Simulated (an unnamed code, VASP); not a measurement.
## Two plane-wave programs on In3GaN4

```xyz
8
Lattice="4.0833 0.0000 0.0000 0.0000 4.0833 0.0000 0.0000 0.0000 7.6282" Properties=species:S:1:pos:R:3 pbc="T T T"
In    0.0000    0.0000    3.8141
In    2.0416    2.0416    1.0885
In    2.0416    2.0416    6.5397
Ga    0.0000    0.0000    0.0000
N     0.0000    2.0416    2.4227
N     2.0416    0.0000    2.4227
N     0.0000    2.0416    5.2055
N     2.0416    0.0000    5.2055
```

Alike in both runs: task single point; functional PBEsol; k mesh 4 × 4 × 4; occupations gaussian, width 0.1 eV; collinear spin.

```csv
,VASP,unnamed code
version,VASP 6.6.1,unnamed code
potentials or method,"VASP PAW PBE potentials, release 64 (In_d, Ga_d, N), cutoff 600 eV","scalar-relativistic, plane waves, PAW"
valence electrons in the cell,72,72
```

```tsv
	VASP	unnamed code	unnamed code less VASP
gap on the k mesh at the Fermi level (eV)	none	none	-
pressure (GPa)	-4.6	-4.8	-0.20
traceless stress, the component that is largest in VASP (GPa)	15.40	15.22	-0.180
rms of the force components (eV/Å)	3.594	3.559	-0.0343
net moment per atom (μB)	0.36	0.35	-0.008
size of the moment on the site where the two differ most (μB)	0.55	0.68	+0.133
```

VASP's potentials were made for PBE, not for PBEsol. Site moments also hang on the region over which each program counts them. Atom by atom the forces differ by 0.035 eV/Å (rms over components). A gap of «none» marks a metal or a gap that the smearing closes.

The k mesh is coarse, so the values compare programs but aren't converged.

Time and hardware:

- unnamed code: 27 s of wall time on 1 thread of an Intel Xeon Platinum 8259CL (Skylake/Cascade Lake), started by `dft run input.yaml --threads 1 --pin off --max-ram 2560MiB --backend cpu --events-out ev --progress --plain --runs-dir out`.

Each run was timed once on a host shared with other jobs, which can slow it. A run may also have computed things that aren't shown. The unnamed code was a development build.
